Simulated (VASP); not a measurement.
Zn3S4: single point with PBE

Crystal: Zn3S4.

```
Zn S
1.0
     6.53099    0.00000    0.00000
    -3.26550    5.65601    0.00000
     0.00000    0.00000    4.64034
Zn S
3 4
Direct
  0.70130 0.00000 0.51151
  0.00000 0.70130 0.51151
  0.29870 0.29870 0.51151
  0.37006 0.00000 0.34386
  0.00000 0.37006 0.34386
  0.62994 0.62994 0.34386
  0.00000 0.00000 0.81559
```

The cell was generated, and may not be a known phase.

| Quantity | Value |
| --- | --- |
| Program | VASP 6.6.1 |
| Task | single point |
| Functional | PBE |
| Potentials or basis | VASP PAW PBE potentials, release 64 (Zn, S) |
| Cutoff | 500 eV |
| k mesh | 3 × 3 × 3 |
| Occupations | gaussian, width 0.2 eV |
| Spin | no spin polarisation |
| Dipole correction | no |
| Further INCAR settings | ALGO = Normal; EDIFF = 1e-06; NBANDS = 39 |

```yaml
Pressure: 0.0 GPa
Largest_force: 0.057 eV/Å
Band_gap_on_the_k_mesh: zero (bands 30 and 31 overlap by 0.21 eV)
```

Forces in eV/Å, atoms in the order of the input:
```
Zn   0.023  0.000 -0.016
Zn  -0.011  0.020 -0.016
Zn  -0.011 -0.020 -0.016
S    0.052  0.000  0.023
S   -0.026  0.045  0.023
S   -0.026 -0.045  0.023
S    0.000  0.000 -0.023
```

Stress tensor (GPa, compression positive):
```
 0.02  0.00  0.00
 0.00  0.02  0.00
 0.00  0.00 -0.07
```

Levels at points of the mesh, in eV from the Fermi level:
```
           k point  band 26  band 27  band 28  band 29  band 30  band 31  band 32  band 33  band 34  band 35
(0.00, 0.00, 0.00)    -1.35    -0.75    -0.75    -0.12    -0.12    -0.09     2.59     4.25     4.37     4.37
```

Run time: 43 s on 1 thread of Intel Xeon 8481C, with other jobs on the host, peak memory 0.28 GiB.

Caveat: the k points lie up to 0.45 Å⁻¹ apart; semilocal functionals underestimate gaps, and a narrow one can read as zero.
